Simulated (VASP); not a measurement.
# Cs2As (Fm-3m) in VASP: a series of runs, part 3 of 3

VASP 6.6.1.

### 5 Relaxation of cell and atoms, PBEsol

Input file INCAR:

```
PREC = Accurate ; ENCUT = 500
EDIFF = 1E-7 ; ISMEAR = -1
SIGMA = 0.0902 ; LREAL = False
LASPH = True ; NELM = 120
ALGO = Normal ; ISIF = 3
LWAVE = False ; LCHARG = False
GGA = PS ; IBRION = 2
NSW = 60 ; EDIFFG = -0.01
GGA_COMPAT = False ; NELMIN = 4
```

Input file KPOINTS:

```
Automatic mesh
0
Gamma
  4 4 4
```

Input file POSCAR:

```
Cs2As
1.0
    0.0000000000      3.7919770000      3.7919770000
    3.7919770000      0.0000000000      3.7919770000
    3.7919770000      3.7919770000      0.0000000000
Cs As
2 1
Direct
    0.2500000000      0.2500000000      0.2500000000
    0.7500000000      0.7500000000      0.7500000000
    0.0000000000      0.0000000000      0.0000000000
```

Potentials or basis: VASP PAW PBE potentials, release 64 (Cs_sv, As).

Run with:

```
$ cat potpaw_PBE.64/Cs_sv/POTCAR potpaw_PBE.64/As/POTCAR > POTCAR
$ mpirun -np 1 vasp_std > vasp.out
```

OUTCAR:

```text
PREC = Accurate
   ENCUT = 500
   EDIFF = 1E-7
   ISMEAR = -1
   LREAL = False
   LASPH = True
   NELM = 120
   ISIF = 3
   GGA = PS
   IBRION = 2
   NSW = 60
   EDIFFG = -0.01
   NELMIN = 4

 ion  position               nearest neighbor table
   1  0.250  0.250  0.250-
   2  0.750  0.750  0.750-
   3  0.000  0.000  0.000-

  LATTYP: Found a face centered cubic cell.
 ALAT       =     7.5839540000

  Lattice vectors:

 A1 = (   0.0000000000,   3.7919770000,   3.7919770000)
 A2 = (   3.7919770000,   0.0000000000,   3.7919770000)
 A3 = (   3.7919770000,   3.7919770000,   0.0000000000)

Analysis of symmetry for initial positions (statically):
=====================================================================
 Subroutine PRICEL returns:
 Original cell was already a primitive cell.

 Routine SETGRP: Setting up the symmetry group for a
 face centered cubic supercell.

 Subroutine GETGRP returns: Found 48 space group operations
 (whereof 48 operations were pure point group operations)
 out of a pool of 48 trial point group operations.

The static configuration has the point symmetry O_h .

Analysis of symmetry for dynamics (positions and initial velocities):
=====================================================================
 Subroutine PRICEL returns:
 Original cell was already a primitive cell.

 Routine SETGRP: Setting up the symmetry group for a
 face centered cubic supercell.

 Subroutine GETGRP returns: Found 48 space group operations
 (whereof 48 operations were pure point group operations)
 out of a pool of 48 trial point group operations.

The dynamic configuration has the point symmetry O_h .

 Subroutine INISYM returns: Found 48 space group operations
 (whereof 48 operations are pure point group operations),
 and found     1 'primitive' translations

----------------------------------------------------------------------------------------

                                     Primitive cell

  volume of cell :     109.0504

  direct lattice vectors                    reciprocal lattice vectors
     0.000000000  3.791977000  3.791977000    -0.131857340  0.131857340  0.131857340
     3.791977000  0.000000000  3.791977000     0.131857340 -0.131857340  0.131857340
     3.791977000  3.791977000  0.000000000     0.131857340  0.131857340 -0.131857340

  length of vectors
     5.362665302  5.362665302  5.362665302     0.228383612  0.228383612  0.228383612

  position of ions in fractional coordinates (direct lattice)
     0.250000000  0.250000000  0.250000000
     0.750000000  0.750000000  0.750000000
     0.000000000  0.000000000  0.000000000

  ion indices of the primitive-cell ions
   primitive index   ion index
                 1           1
                 2           2
                 3           3

----------------------------------------------------------------------------------------

 KPOINTS: Automatic mesh

Automatic generation of k-mesh.
 Grid dimensions read from file:
 generate k-points for:    4    4    4

 Generating k-lattice:

  Cartesian coordinates                     Fractional coordinates (reciprocal lattice)
    -0.032964335  0.032964335  0.032964335     0.250000000  0.000000000  0.000000000
     0.032964335 -0.032964335  0.032964335     0.000000000  0.250000000  0.000000000
     0.032964335  0.032964335 -0.032964335     0.000000000  0.000000000  0.250000000

  Length of vectors
     0.057095903  0.057095903  0.057095903

  Shift w.r.t. Gamma in fractional coordinates (k-lattice)
     0.000000000  0.000000000  0.000000000

 Subroutine IBZKPT returns following result:
 ===========================================

 Found      8 irreducible k-points:

 Following reciprocal coordinates:
            Coordinates               Weight
  0.000000  0.000000  0.000000      1.000000
  0.250000  0.000000  0.000000      8.000000
  0.500000  0.000000  0.000000      4.000000
  0.250000  0.250000  0.000000      6.000000
  0.500000  0.250000  0.000000     24.000000
 -0.250000  0.250000  0.000000     12.000000
  0.500000  0.500000  0.000000      3.000000
 -0.250000  0.500000  0.250000      6.000000
   k-points           NKPTS =      8   k-points in BZ     NKDIM =      8   number of bands    NBANDS=     15
   number of dos      NEDOS =    301   number of ions     NIONS =      3
   total plane-waves  NPLWV =  64000
   dimension x,y,z NGX =    40 NGY =   40 NGZ =   40
   dimension x,y,z NGXF=    80 NGYF=   80 NGZF=   80
   ions per type =               2   1
   NGX,Y,Z   is equivalent  to a cutoff of  12.40, 12.40, 12.40 a.u.
   NGXF,Y,Z  is equivalent  to a cutoff of  24.80, 24.80, 24.80 a.u.
 SYSTEM =  unknown system
   PREC   = accura    normal or accurate (medium, high low for compatibility)
   ISTART =      0    job   : 0-new  1-cont  2-samecut
   ICHARG =      2    charge: 1-file 2-atom 10-const
   ISPIN  =      1    spin polarized calculation?
   LNONCOLLINEAR =      F non collinear calculations
   LSORBIT =      F    spin-orbit coupling
   LASPH  =      T    aspherical Exc in radial PAW
   ENCUT  =  500.0 eV  36.75 Ry    6.06 a.u.   9.78  9.78  9.78*2*pi/ulx,y,z
   NELM   =    120;   NELMIN=  4; NELMDL= -5     # of ELM steps
   EDIFF  = 0.1E-06   stopping-criterion for ELM
   LREAL  =      F    real-space projection
   EDIFFG = -.1E-01   stopping-criterion for IOM
   NSW    =     60    number of steps for IOM
   IBRION =      2    ionic relax: 0-MD 1-quasi-New 2-CG
   NFREE  =      1    steps in history (QN), initial steepest desc. (CG)
   ISIF   =      3    stress and relaxation
   ISYM   =      2    0-nonsym 1-usesym 2-fastsym
   POTIM  = 0.5000    time-step for ionic-motion
   TEBEG  =    0.0;   TEEND  =   0.0 temperature during run
   PSTRESS=    0.0 pullay stress
   NELECT =      23.0000    total number of electrons
   NUPDOWN=      -1.0000    fix difference up-down
   EMIN   =  10.00;   EMAX   =-10.00  energy-range for DOS
   EFERMI =   0.00;   METHOD = LEGACY
   ISMEAR =    -1;   SIGMA  =   0.09  broadening in eV -4-tet -1-fermi 0-gaus
   EFERMI_NEDOS =   21; number of points for ismear=-14 and -15
   IALGO  =     38    algorithm
   IMIX   =      4    mixing-type and parameters
     AMIX     =   0.40;   BMIX     =  1.00
     AMIX_MAG =   1.60;   BMIX_MAG =  1.00
  volume/ion in A,a.u.               =      36.35       245.30
  Fermi-wavevector in a.u.,A,eV,Ry     =   0.974485  1.841509 12.920374  0.949621
  Thomas-Fermi vector in A             =   2.104948
   LORBIT       =      0    0 simple, 1 ext, 2 COOP (PROOUT), +10 PAW based schemes
   GGA     = PS    functional components
   LHFCALC =     F    Hartree Fock is set to
   AEXX    =    0.0000 exact exchange contribution
   IVDW    =     0    specifies the selected vdW correction
   LEPSILON=     F    determine dielectric tensor
   LRPA    =     F    only Hartree local field effects (RPA)
 conjugate gradient relaxation of ions
 non-spin polarized calculation
  energy-cutoff  :      500.00
  volume of cell :      109.05
 maximum number of plane-waves:      2788
   NGX = 19   NGY = 19   NGZ = 19

--------------------------------------- Ionic step        1  -------------------------------------------

 number of electron      23.0000004 magnetization

 Free energy of the ion-electron system (eV)
  ---------------------------------------------------
  ext. energy  EPLUGINS =         0.00000000
  ---------------------------------------------------
  free energy    TOTEN  =        -6.85284968 eV

  energy without entropy =       -6.72373719  energy(sigma->0) =       -6.78829344

------------------------ aborting loop because EDIFF is reached ----------------------------------------

  FORCE on cell =-STRESS in cart. coord.  units (eV):
  Direction    XX          YY          ZZ          XY          YZ          ZX
  --------------------------------------------------------------------------------------
  -------------------------------------------------------------------------------------
  Total        4.7966794      4.7966794      4.7966794      0.0000000     -0.0000000      0.0000000
  in kB       70.4732333     70.4732333     70.4732333      0.0000000     -0.0000000      0.0000000
  external PRESSURE =      70.4732333 kB  Pullay stress =       0.0000000 kB
[... 133 lines left out ...]
  energy  without entropy=       -7.3804089670  energy(sigma->0) =       -7.45617063

--------------------------------------- Ionic step        5  -------------------------------------------

 number of electron      23.0000000 magnetization

 Free energy of the ion-electron system (eV)
  ---------------------------------------------------
  ext. energy  EPLUGINS =         0.00000000
  ---------------------------------------------------
  free energy    TOTEN  =        -7.53200564 eV

  energy without entropy =       -7.37967060  energy(sigma->0) =       -7.45583812

 E-fermi :   0.9264     XC(G=0):  -7.4449

 val. band max:        0.9079038329   @ k =   0.5000   0.2500   0.0000
 cond. band min:       1.0397606293   @ k =  -0.2500   0.5000   0.2500
 fundamental gap:      0.1318567963
 Fermi energy:         0.9264205633

 k-point     1 :       0.0000    0.0000    0.0000
  band No.  band energies     occupation
      1     -20.9899      2.00000
      2     -20.8238      2.00000
      3      -8.0085      2.00000
      4      -8.0085      2.00000
      5      -8.0085      2.00000
      6      -7.7179      2.00000
      7      -7.5088      2.00000
      8      -7.5088      2.00000
      9      -7.5088      2.00000
     10       0.3580      1.99634
     11       0.3580      1.99634
     12       0.3580      1.99634
     13       2.2602      0.00000
     14       3.6684      0.00000
     15       3.6684      0.00000
[... 154 lines left out ...]
  FREE ENERGIE OF THE ION-ELECTRON SYSTEM (eV)
  ---------------------------------------------------
  free  energy   TOTEN  =        -7.5320056423 eV

  energy  without entropy=       -7.3796706000  energy(sigma->0) =       -7.45583812

 reached required accuracy - stopping structural energy minimisation
```

OSZICAR:

```text
N       E                     dE             d eps       ncg     rms          rms(c)
DAV:   1     0.144264372785E+03    0.14426E+03   -0.92450E+03   240   0.121E+03
DAV:   2     0.327901510952E+01   -0.14099E+03   -0.13924E+03   319   0.219E+02
DAV:   3    -0.776509475653E+01   -0.11044E+02   -0.10878E+02   289   0.658E+01
[... 57 lines left out ...]
DAV:   3    -0.753200984642E+01    0.10410E-02   -0.35678E-03   240   0.326E-01    0.367E-02
DAV:   4    -0.753200896606E+01    0.88036E-06   -0.13825E-04   254   0.586E-02    0.144E-02
DAV:   5    -0.753200676011E+01    0.22059E-05   -0.21325E-05   275   0.220E-02    0.751E-03
DAV:   6    -0.753200565889E+01    0.11012E-05   -0.33360E-06   254   0.955E-03    0.344E-03
DAV:   7    -0.753200564227E+01    0.16620E-07   -0.51234E-07   183   0.264E-03
   5 F= -.75320056E+01 E0= -.74558381E+01  d E =-.679156E+00
```

CONTCAR:

```text
Cs2As
   1.00000000000000
     0.0000000000000000    4.2220644454686083    4.2220644454686083
     4.2220644454686083   -0.0000000000000000    4.2220644454686083
     4.2220644454686083    4.2220644454686083    0.0000000000000000
  Cs              As
     2     1
Direct
     0.2500000000000000    0.2500000000000000    0.2500000000000000
     0.7500000000000000    0.7500000000000000    0.7500000000000000
     0.0000000000000000    0.0000000000000000    0.0000000000000000

  0.00000000E+00  0.00000000E+00  0.00000000E+00
  0.00000000E+00  0.00000000E+00  0.00000000E+00
  0.00000000E+00  0.00000000E+00  0.00000000E+00
```

Wall time 83 s (1 thread of Intel Xeon 8481C, shared host); peak memory 0.24 GiB.

What came out:

| Property | Result |
| --- | --- |
| Free energy | -7.5320 eV |
| Relaxed volume | 50.17 Å³/atom |
| Relaxed cell | a = 5.971 Å, b = 5.971 Å, c = 5.971 Å, α = 60.00°, β = 60.00°, γ = 60.00° |
| Space group after relaxing (to 0.1 Å) | Fm-3m (No. 225) |
| Energy gained by relaxing | 226.4 meV/atom |
| Ionic steps | 5 |
| Pressure after relaxing | 0.0 GPa |
| Band gap on the k mesh | zero (an odd number of electrons rules out a gap without spin polarisation) |

Step by step:
| step | energy change (eV) | largest force (eV/Å) | pressure (GPa) | volume (Å³) |
| --- | --- | --- | --- | --- |
| 1 | 0.0000 | 0.0000 | 7.05 | 109.05 |
| 2 | -0.6269 | 0.0000 | 1.31 | 136.28 |
| 3 | -0.6734 | 0.0000 | 0.39 | 145.33 |
| 4 | -0.6791 | 0.0000 | 0.05 | 149.62 |
| 5 | -0.6792 | 0.0000 | -0.02 | 150.52 |

Final structure:
```
Cs As
1.0
     0.00000    4.22206    4.22206
     4.22206    0.00000    4.22206
     4.22206    4.22206    0.00000
Cs As
2 1
Direct
  0.25000 0.25000 0.25000
  0.75000 0.75000 0.75000
  0.00000 0.00000 0.00000
```

Levels at points of the mesh, in eV from the Fermi level:
| k point | band 9 | band 10 | band 11 | band 12 | band 13 | band 14 | band 15 |
| --- | --- | --- | --- | --- | --- | --- | --- |
| (0.00, 0.00, 0.00) | -8.44 | -0.57 | -0.57 | -0.57 | 1.33 | 2.74 | 2.74 |
| (0.50, 0.00, 0.00) | -7.82 | -0.38 | -0.18 | -0.18 | 2.96 | 3.71 | 3.71 |
| (0.50, 0.50, 0.00) | -7.91 | -0.85 | 0.15 | 0.15 | 2.00 | 3.18 | 3.59 |

Caveat: the volume moved by over 15 % at a fixed basis, so the end points are rough; the PAW data sets were made with another functional, which shifts forces and pressure a little; spin-orbit coupling is left out, which moves the levels of the heavy elements.

### 6 Relaxation of cell and atoms, PBEsol

Input file INCAR:

```
SYSTEM = Cs2As
ALGO = Normal
EDIFF = 1E-7
EDIFFG = -0.01
ENCUT = 500
GGA = PS
GGA_COMPAT = .False.
IBRION = 2
ISIF = 3
ISMEAR = -1
LASPH = .True.
LCHARG = .False.
LREAL = .False.
LWAVE = .False.
NELM = 120
NELMIN = 4
NSW = 60
PREC = Accurate
SIGMA = 0.0902
```

Input file KPOINTS:

```
k-points
0
Gamma
  5 5 5
  0 0 0
```

POSCAR is that of step 5.

Potentials or basis: VASP PAW PBE potentials, release 64 (Cs_sv, As).

Run with:

```
$ cat potpaw_PBE.64/Cs_sv/POTCAR potpaw_PBE.64/As/POTCAR > POTCAR
$ mpirun -np 1 vasp_std > vasp.out
```

OUTCAR:

```text
SYSTEM = Cs2As
   EDIFF = 1E-7
   EDIFFG = -0.01
   ENCUT = 500
   GGA = PS
   IBRION = 2
   ISIF = 3
   ISMEAR = -1
   LASPH = .True.
   LREAL = .False.
   NELM = 120
   NELMIN = 4
   NSW = 60
   PREC = Accurate

 ion  position               nearest neighbor table
   1  0.250  0.250  0.250-
   2  0.750  0.750  0.750-
   3  0.000  0.000  0.000-

  LATTYP: Found a face centered cubic cell.
 ALAT       =     7.5839540000

  Lattice vectors:

 A1 = (   0.0000000000,   3.7919770000,   3.7919770000)
 A2 = (   3.7919770000,   0.0000000000,   3.7919770000)
 A3 = (   3.7919770000,   3.7919770000,   0.0000000000)
[... 169 lines left out ...]
  -------------------------------------------------------------------------------------
  Total        4.8268922      4.8268922      4.8268922     -0.0000000      0.0000000     -0.0000000
  in kB       70.9171217     70.9171217     70.9171217     -0.0000000      0.0000000     -0.0000000
  external PRESSURE =      70.9171217 kB  Pullay stress =       0.0000000 kB
[... 135 lines left out ...]
--------------------------------------- Ionic step        5  -------------------------------------------

 number of electron      22.9999999 magnetization

 Free energy of the ion-electron system (eV)
  ---------------------------------------------------
  ext. energy  EPLUGINS =         0.00000000
  ---------------------------------------------------
  free energy    TOTEN  =        -7.52888760 eV

  energy without entropy =       -7.37577784  energy(sigma->0) =       -7.45233272

 E-fermi :   0.9219     XC(G=0):  -7.4389

 val. band max:        0.8159308184   @ k =   0.4000   0.2000   0.0000
 cond. band min:       0.9381480286   @ k =  -0.4000   0.4000   0.0000
 fundamental gap:      0.1222172101
 Fermi energy:         0.9218763508

 k-point     1 :       0.0000    0.0000    0.0000
  band No.  band energies     occupation
      1     -20.9969      2.00000
      2     -20.8318      2.00000
      3      -8.0149      2.00000
      4      -8.0149      2.00000
      5      -8.0149      2.00000
      6      -7.7212      2.00000
      7      -7.5170      2.00000
      8      -7.5170      2.00000
      9      -7.5170      2.00000
     10       0.3550      1.99628
     11       0.3550      1.99628
     12       0.3550      1.99628
     13       2.2513      0.00000
     14       3.6636      0.00000
[... 191 lines left out ...]
  FREE ENERGIE OF THE ION-ELECTRON SYSTEM (eV)
  ---------------------------------------------------
  free  energy   TOTEN  =        -7.5288876024 eV

  energy  without entropy=       -7.3757778448  energy(sigma->0) =       -7.45233272

 reached required accuracy - stopping structural energy minimisation
```

CONTCAR:

```text
Cs2As
   1.00000000000000
    -0.0000000000000000    4.2242183101204303    4.2242183101204303
     4.2242183101204303    0.0000000000000000    4.2242183101204303
     4.2242183101204303    4.2242183101204303   -0.0000000000000000
  Cs              As
     2     1
Direct
     0.2500000000000000    0.2500000000000000    0.2500000000000000
     0.7500000000000000    0.7500000000000000    0.7500000000000000
     0.0000000000000000    0.0000000000000000    0.0000000000000000

  0.00000000E+00  0.00000000E+00  0.00000000E+00
  0.00000000E+00  0.00000000E+00  0.00000000E+00
  0.00000000E+00  0.00000000E+00  0.00000000E+00
```

It took 79 s on 1 thread of Intel Xeon 8481C, shared host; peak memory 0.25 GiB.

What came out:

```
Free energy                           : -7.5289 eV
Relaxed volume                        : 50.25 Å³/atom
Relaxed cell                          : a = 5.974 Å, b = 5.974 Å, c = 5.974 Å, α = 60.00°, β = 60.00°, γ = 60.00°
Space group after relaxing (to 0.1 Å) : Fm-3m (No. 225)
Energy gained by relaxing             : 228.8 meV/atom
Ionic steps                           : 5
Pressure after relaxing               : 0.0 GPa
Band gap on the k mesh                : zero (an odd number of electrons rules out a gap without spin polarisation)
```

Step by step:
```tsv
step	energy change (eV)	largest force (eV/Å)	pressure (GPa)	volume (Å³)
1	0.0000	0.0000	7.09	109.05
2	-0.6339	0.0000	1.31	136.47
3	-0.6805	0.0000	0.39	145.53
4	-0.6863	0.0000	0.05	149.85
5	-0.6864	0.0000	-0.02	150.75
```

Final structure:
```
Cs As
1.0
     0.00000    4.22422    4.22422
     4.22422    0.00000    4.22422
     4.22422    4.22422    0.00000
Cs As
2 1
Direct
  0.25000 0.25000 0.25000
  0.75000 0.75000 0.75000
  0.00000 0.00000 0.00000
```

Levels at points of the mesh, in eV from the Fermi level:
```
           k point  band 8  band 9  band 10  band 11  band 12  band 13  band 14  band 15
(0.00, 0.00, 0.00)   -8.44   -8.44    -0.57    -0.57    -0.57     1.33     2.74     2.74
```

Caveat: the volume moved by over 15 % at a fixed basis, so the end points are rough; the PAW data sets were made with another functional, which shifts forces and pressure a little; spin-orbit coupling is left out, which moves the levels of the heavy elements.

### 7 Summary

```csv
task,cell,k mesh,gap on the mesh (eV),pressure (GPa),relaxed volume (Å³/atom)
relaxation of cell and atoms,"relaxed from a = 5.363 Å, angles 60.0°, 3 atoms",4 × 4 × 4,none,0.0,50.17
single point,"a = 5.957 Å, angles 60.0°, 3 atoms",4 × 4 × 4,none,0.1,-
relaxation of cell and atoms,"relaxed from a = 5.363 Å, angles 60.0°, 3 atoms",5 × 5 × 5,none,0.0,50.25
```

Alike in all rows: level PBEsol; potentials or basis VASP PAW PBE potentials, release 64 (Cs_sv, As); no spin polarisation; cutoff (eV) 500; smearing fermi-dirac 0.0902 eV.

Caveats: the PAW data sets were made with another functional, which shifts forces and pressure a little; spin-orbit coupling is left out, which moves the levels of the heavy elements; the volume moved by over 15 % at a fixed basis, so the end points are rough (at least some runs).

Total energies depend on the potentials used, so only differences within one code and one set of settings carry meaning.

The gap in the log of VASP goes by the Fermi energy; the results here count the filled bands.